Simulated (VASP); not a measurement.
# ZrS2 in VASP: notebook

The runs below take ZrS2 through single point, with PBE+D3(BJ).

Everything below comes from runs of VASP 6.6.1. Logs are shortened: lines on timing, memory, paths and dates and some standing lists are left out, and cuts for length are marked.

**1. The cell of the first run**

The cell holds a slab with vacuum, 3 atoms: a = 3.710 Å, b = 3.710 Å, c = 32.000 Å, α = 90.00°, β = 90.00°, γ = 120.00°.

**2. Single point, PBE+D3(BJ)**

Contents of INCAR:

```
  PREC = Accurate
  ENCUT = 400
  EDIFF = 1E-6
  ISMEAR = 0
  SIGMA = 0.02
  LREAL = F
  LASPH = T
  NELM = 120
  ALGO = Normal
  ISIF = 2
  LWAVE = F
  LCHARG = F
  LDIPOL = T
  IDIPOL = 3
  DIPOL = 0.5 0.5 0.500
  GGA = PE
  IVDW = 12
  NBANDS = 19
  GGA_COMPAT = F
  NELMDL = -8
```

Contents of KPOINTS:

```
Automatic mesh
0
Gamma
  9 9 1
```

Contents of POSCAR:

```
ZrS2
1.0
    3.7100000000      0.0000000000      0.0000000000
   -1.8550000000      3.2129542480      0.0000000000
    0.0000000000      0.0000000000     32.0000000000
Zr S
1 2
Direct
    0.0000000000      0.0000000000      0.5000000000
    0.3333333333      0.6666666667      0.5485468750
    0.6666666667      0.3333333333      0.4514531250
```

Potentials or basis: VASP PAW PBE potentials, release 64 (Zr_sv, S).

Launch:

```sh
$ cat potpaw_PBE.64/Zr_sv/POTCAR potpaw_PBE.64/S/POTCAR > POTCAR
$ mpirun -np 1 vasp_std > vasp.out
```

OUTCAR:

```text
PREC = Accurate
   ENCUT = 400
   EDIFF = 1E-6
   ISMEAR = 0
   LREAL = F
   LASPH = T
   NELM = 120
   ISIF = 2
   GGA = PE
   IVDW = 12
   NELMDL = -8
 IVDW          = 12

 ion  position               nearest neighbor table
   1  0.000  0.000  0.500-   2 2.65   3 2.65   2 2.65   3 2.65   3 2.65   2 2.65
   2  0.333  0.667  0.549-   1 2.65   1 2.65   1 2.65
   3  0.667  0.333  0.451-   1 2.65   1 2.65   1 2.65

  LATTYP: Found a hexagonal cell.
 ALAT       =     3.7100000000
 C/A-ratio  =     8.6253369272

  Lattice vectors:

 A1 = (   3.7100000000,   0.0000000000,   0.0000000000)
 A2 = (  -1.8550000000,   3.2129542480,   0.0000000000)
 A3 = (   0.0000000000,   0.0000000000,  32.0000000000)

Analysis of symmetry for initial positions (statically):
=====================================================================
 Subroutine PRICEL returns:
 Original cell was already a primitive cell.

 Routine SETGRP: Setting up the symmetry group for a
 hexagonal supercell.

 Subroutine GETGRP returns: Found 12 space group operations
 (whereof 12 operations were pure point group operations)
 out of a pool of 24 trial point group operations.

The static configuration has the point symmetry D_3d.

Analysis of symmetry for dynamics (positions and initial velocities):
=====================================================================
 Subroutine PRICEL returns:
 Original cell was already a primitive cell.

 Routine SETGRP: Setting up the symmetry group for a
 hexagonal supercell.

 Subroutine GETGRP returns: Found 12 space group operations
 (whereof 12 operations were pure point group operations)
 out of a pool of 24 trial point group operations.

The dynamic configuration has the point symmetry D_3d.

 Subroutine INISYM returns: Found 12 space group operations
 (whereof 12 operations are pure point group operations),
 and found     1 'primitive' translations

----------------------------------------------------------------------------------------

                                     Primitive cell

  volume of cell :     381.4419

  direct lattice vectors                    reciprocal lattice vectors
     3.710000000  0.000000000  0.000000000     0.269541779  0.155620019  0.000000000
    -1.855000000  3.212954248  0.000000000     0.000000000  0.311240037  0.000000000
     0.000000000  0.000000000 32.000000000     0.000000000  0.000000000  0.031250000

  length of vectors
     3.710000000  3.710000000 32.000000000     0.311240037  0.311240037  0.031250000

  position of ions in fractional coordinates (direct lattice)
     0.000000000  0.000000000  0.500000000
     0.333333333  0.666666667  0.548546875
     0.666666667  0.333333333  0.451453125

  ion indices of the primitive-cell ions
   primitive index   ion index
                 1           1
                 2           2
                 3           3

----------------------------------------------------------------------------------------

 KPOINTS: Automatic mesh

Automatic generation of k-mesh.
 Grid dimensions read from file:
 generate k-points for:    9    9    1

 Generating k-lattice:

  Cartesian coordinates                     Fractional coordinates (reciprocal lattice)
     0.029949087  0.017291113  0.000000000     0.111111111  0.000000000  0.000000000
     0.000000000  0.034582226  0.000000000     0.000000000  0.111111111  0.000000000
     0.000000000  0.000000000  0.031250000     0.000000000  0.000000000  1.000000000

  Length of vectors
     0.034582226  0.034582226  0.031250000

  Shift w.r.t. Gamma in fractional coordinates (k-lattice)
     0.000000000  0.000000000  0.000000000

 Subroutine IBZKPT returns following result:
 ===========================================

 Found     12 irreducible k-points:

 Following reciprocal coordinates:
            Coordinates               Weight
  0.000000  0.000000  0.000000      1.000000
  0.111111  0.000000  0.000000      6.000000
  0.222222 -0.000000  0.000000      6.000000
  0.333333  0.000000  0.000000      6.000000
  0.444444 -0.000000  0.000000      6.000000
  0.111111  0.111111  0.000000      6.000000
  0.222222  0.111111  0.000000     12.000000
  0.333333  0.111111  0.000000     12.000000
  0.444444  0.111111  0.000000      6.000000
  0.222222  0.222222  0.000000      6.000000
  0.333333  0.222222  0.000000     12.000000
  0.333333  0.333333  0.000000      2.000000
   k-points           NKPTS =     12   k-points in BZ     NKDIM =     12   number of bands    NBANDS=     19
   number of dos      NEDOS =    301   number of ions     NIONS =      3
   total plane-waves  NPLWV = 120960
   dimension x,y,z NGX =    24 NGY =   24 NGZ =  210
   dimension x,y,z NGXF=    48 NGYF=   48 NGZF=  420
   ions per type =               1   2
   NGX,Y,Z   is equivalent  to a cutoff of  10.75, 10.75, 10.91 a.u.
   NGXF,Y,Z  is equivalent  to a cutoff of  21.51, 21.51, 21.82 a.u.
 SYSTEM =  unknown system
   PREC   = accura    normal or accurate (medium, high low for compatibility)
   ISTART =      0    job   : 0-new  1-cont  2-samecut
   ICHARG =      2    charge: 1-file 2-atom 10-const
   ISPIN  =      1    spin polarized calculation?
   LNONCOLLINEAR =      F non collinear calculations
   LSORBIT =      F    spin-orbit coupling
   LASPH  =      T    aspherical Exc in radial PAW
   ENCUT  =  400.0 eV  29.40 Ry    5.42 a.u.   6.05  6.05 52.18*2*pi/ulx,y,z
   NELM   =    120;   NELMIN=  2; NELMDL= -8     # of ELM steps
   EDIFF  = 0.1E-05   stopping-criterion for ELM
   LREAL  =      F    real-space projection
   EDIFFG = 0.1E-04   stopping-criterion for IOM
   NSW    =      0    number of steps for IOM
   IBRION =     -1    ionic relax: 0-MD 1-quasi-New 2-CG
   NFREE  =      0    steps in history (QN), initial steepest desc. (CG)
   ISIF   =      2    stress and relaxation
   ISYM   =      2    0-nonsym 1-usesym 2-fastsym
   POTIM  = 0.5000    time-step for ionic-motion
   TEBEG  =    0.0;   TEEND  =   0.0 temperature during run
   PSTRESS=    0.0 pullay stress
   NELECT =      24.0000    total number of electrons
   NUPDOWN=      -1.0000    fix difference up-down
   EMIN   =  10.00;   EMAX   =-10.00  energy-range for DOS
   EFERMI =   0.00;   METHOD = LEGACY
   ISMEAR =     0;   SIGMA  =   0.02  broadening in eV -4-tet -1-fermi 0-gaus
   EFERMI_NEDOS =   21; number of points for ismear=-14 and -15
   IALGO  =     38    algorithm
   IMIX   =      4    mixing-type and parameters
     AMIX     =   0.40;   BMIX     =  1.00
     AMIX_MAG =   1.60;   BMIX_MAG =  1.00
  volume/ion in A,a.u.               =     127.15       858.03
  Fermi-wavevector in a.u.,A,eV,Ry     =   0.651132  1.230461  5.768503  0.423973
  Thomas-Fermi vector in A             =   1.720634
   LORBIT       =      0    0 simple, 1 ext, 2 COOP (PROOUT), +10 PAW based schemes
   GGA     = PE    functional components
   LHFCALC =     F    Hartree Fock is set to
   AEXX    =    0.0000 exact exchange contribution
   IVDW    =    12    specifies the selected vdW correction
   LEPSILON=     F    determine dielectric tensor
   LRPA    =     F    only Hartree local field effects (RPA)
 non-spin polarized calculation
 Gauss-broadening in eV      SIGMA  =   0.02
  energy-cutoff  :      400.00
  volume of cell :      381.44
 maximum number of plane-waves:      6996
   NGX = 13   NGY = 13   NGZ =105

 dipolmoment           0.000000      0.000000      0.000000 electrons x Angstroem

 number of electron      23.9999999 magnetization

 dipolmoment           0.000000      0.000000     -0.000000 electrons x Angstroem

 Free energy of the ion-electron system (eV)
  ---------------------------------------------------
  ext. energy  EPLUGINS =         0.00000000
  ---------------------------------------------------
  free energy    TOTEN  =       -21.29106637 eV

  energy without entropy =      -21.29106637  energy(sigma->0) =      -21.29106637

 E-fermi :  -4.3157     XC(G=0):  -2.0898

 val. band max:       -4.4560006665   @ k =   0.0000   0.0000   0.0000
 cond. band min:      -3.5088584541   @ k =   0.4444  -0.0000   0.0000
 fundamental gap:      0.9471422124
 Fermi energy:        -4.3157152819

 k-point     1 :       0.0000    0.0000    0.0000
  band No.  band energies     occupation
      1     -53.6579      2.00000
      2     -31.6466      2.00000
      3     -31.5332      2.00000
      4     -31.5332      2.00000
      5     -16.5990      2.00000
      6     -15.7119      2.00000
[... 11 lines left out ...]
     18       0.8260      0.00000
     19       1.6327      0.00000

 k-point     2 :       0.1111    0.0000    0.0000
  band No.  band energies     occupation
      1     -53.6562      2.00000
      2     -31.6415      2.00000
      3     -31.5579      2.00000
      4     -31.5387      2.00000
      5     -16.4924      2.00000
      6     -15.7132      2.00000
[... 11 lines left out ...]
     18       1.2303      0.00000
     19       1.8438      0.00000

 k-point     3 :       0.2222   -0.0000    0.0000
  band No.  band energies     occupation
      1     -53.6517      2.00000
      2     -31.6294      2.00000
      3     -31.6187      2.00000
      4     -31.5525      2.00000
      5     -16.2153      2.00000
      6     -15.7111      2.00000
[... 11 lines left out ...]
     18       2.0345      0.00000
     19       2.3890      0.00000

 k-point     4 :       0.3333    0.0000    0.0000
  band No.  band energies     occupation
      1     -53.6467      2.00000
      2     -31.6893      2.00000
      3     -31.6131      2.00000
      4     -31.5681      2.00000
      5     -15.9283      2.00000
      6     -15.6521      2.00000
[... 143 lines left out ...]
     18       3.2556      0.00000
     19       3.3789      0.00000

 k-point    11 :       0.3333    0.2222    0.0000
  band No.  band energies     occupation
      1     -53.6420      2.00000
      2     -31.7073      2.00000
      3     -31.6298      2.00000
      4     -31.5993      2.00000
      5     -15.6871      2.00000
      6     -15.5447      2.00000
[... 11 lines left out ...]
     18       3.2175      0.00000
     19       3.3669      0.00000

 k-point    12 :       0.3333    0.3333    0.0000
  band No.  band energies     occupation
      1     -53.6411      2.00000
      2     -31.6759      2.00000
      3     -31.6759      2.00000
      4     -31.5969      2.00000
      5     -15.5834      2.00000
      6     -15.5834      2.00000
[... 11 lines left out ...]
     18       3.6090      0.00000
     19       4.1932      0.00000

------------------------ aborting loop because EDIFF is reached ----------------------------------------

 vacuum level on the upper side and lower side of the slab       (xc-potential included)        -0.007        -0.007

 Edisp (eV)   -0.69628

 E8    (eV) :    -0.3160

  FORCE on cell =-STRESS in cart. coord.  units (eV):
  Direction    XX          YY          ZZ          XY          YZ          ZX
  --------------------------------------------------------------------------------------
  -------------------------------------------------------------------------------------
  Total      -3.07188    -3.07188    -3.91086     0.00000     0.00000     0.00000
  in kB     -12.90286   -12.90286   -16.42688     0.00000     0.00000     0.00000
  external pressure =      -14.08 kB  Pullay stress =        0.00 kB

 VOLUME and BASIS-vectors are now :
 -----------------------------------------------------------------------------
  energy-cutoff  :      400.00
  volume of cell :      381.44
      direct lattice vectors                 reciprocal lattice vectors
     3.710000000  0.000000000  0.000000000     0.269541779  0.155620019  0.000000000
    -1.855000000  3.212954248  0.000000000     0.000000000  0.311240037  0.000000000
     0.000000000  0.000000000 32.000000000     0.000000000  0.000000000  0.031250000

 POSITION                                       TOTAL-FORCE (eV/Angst)
 -----------------------------------------------------------------------------------
      0.00000      0.00000     16.00000         0.000000      0.000000      0.000000
     -0.00000      2.14197     17.55350        -0.000000      0.000000     -1.245691
      1.85500      1.07098     14.44650        -0.000000      0.000000      1.245691
 -----------------------------------------------------------------------------------
    total drift:                               -0.000000     -0.000000      0.000000

  FREE ENERGIE OF THE ION-ELECTRON SYSTEM (eV)
  ---------------------------------------------------
  free  energy   TOTEN  =       -21.9873488514 eV

  energy  without entropy=      -21.9873488514  energy(sigma->0) =      -21.98734885

 vacuum level on the upper side and lower side of the slab         1.972         1.972
```

Wall time 2.3 min (1 thread of Intel Xeon Platinum 8488C (Sapphire Rapids), shared host); peak memory 0.36 GiB.

What came out:

- Free energy: -21.9873 eV
- Largest force: 1.246 eV/Å
- Band gap on the k mesh: 0.95 eV (least direct gap 1.63 eV)
- Dispersion energy per atom: -0.232 eV

Forces in eV/Å, atoms in the order of the input:
```
Zr   0.000  0.000  0.000
S    0.000  0.000 -1.246
S    0.000  0.000  1.246
```

Levels at points of the mesh, in eV from the valence-band top:
```csv
k point,band 9,band 10,band 11,band 12,band 13,band 14,band 15,band 16
"(0.00, 0.00, 0.00)",-2.23,-0.90,0.00,0.00,1.63,1.63,2.19,4.62
```

**3. Single point, PBE+D3(BJ)**

Contents of INCAR:

```
ALGO = Normal
DIPOL = 0.5 0.5 0.500
EDIFF = 1E-6
ENCUT = 400
GGA = PE
GGA_COMPAT = False
IDIPOL = 3
ISIF = 2
ISMEAR = 0
IVDW = 12
LASPH = True
LCHARG = False
LDIPOL = True
LREAL = False
LWAVE = False
NBANDS = 19
NELM = 120
NELMDL = -8
PREC = Accurate
SIGMA = 0.02
```

Contents of KPOINTS:

```
k-points
0
Gamma
  9 9 1
```

Contents of POSCAR:

```
ZrS2
1.0
    3.7100000000      0.0000000000      0.0000000000
   -1.8550000000      3.2129542480      0.0000000000
    0.0000000000      0.0000000000     32.0000000000
Zr S
1 2
Direct
    0.0000000000      0.0000000000      0.5000000000
    0.3333333333      0.6666666667      0.5436093750
    0.6666666667      0.3333333333      0.4563906250
```

Potentials or basis: VASP PAW PBE potentials, release 64 (Zr_sv, S).

Launch:

```sh
$ cat potpaw_PBE.64/Zr_sv/POTCAR potpaw_PBE.64/S/POTCAR > POTCAR
$ mpirun -np 1 vasp_std > vasp.out
```

It took 2.1 min on 1 thread of Intel Xeon Platinum 8488C (Sapphire Rapids), shared host; peak memory 0.36 GiB.

The run converged. Its results:

* Free energy: -22.1305 eV
* Largest force: 0.383 eV/Å
* Band gap on the k mesh: 1.41 eV (least direct gap 1.71 eV)
* Dispersion energy per atom: -0.240 eV

Forces on the atoms (eV/Å):
```
Zr   0.000  0.000  0.000
S    0.000  0.000  0.383
S    0.000  0.000 -0.383
```

Levels at points of the mesh, in eV from the valence-band top:
```csv
k point,band 8,band 9,band 10,band 11,band 12,band 13,band 14,band 15,band 16,band 17
"(0.00, 0.00, 0.00)",-2.74,-2.74,-0.66,0.00,0.00,1.71,1.71,2.86,5.49,5.49
```
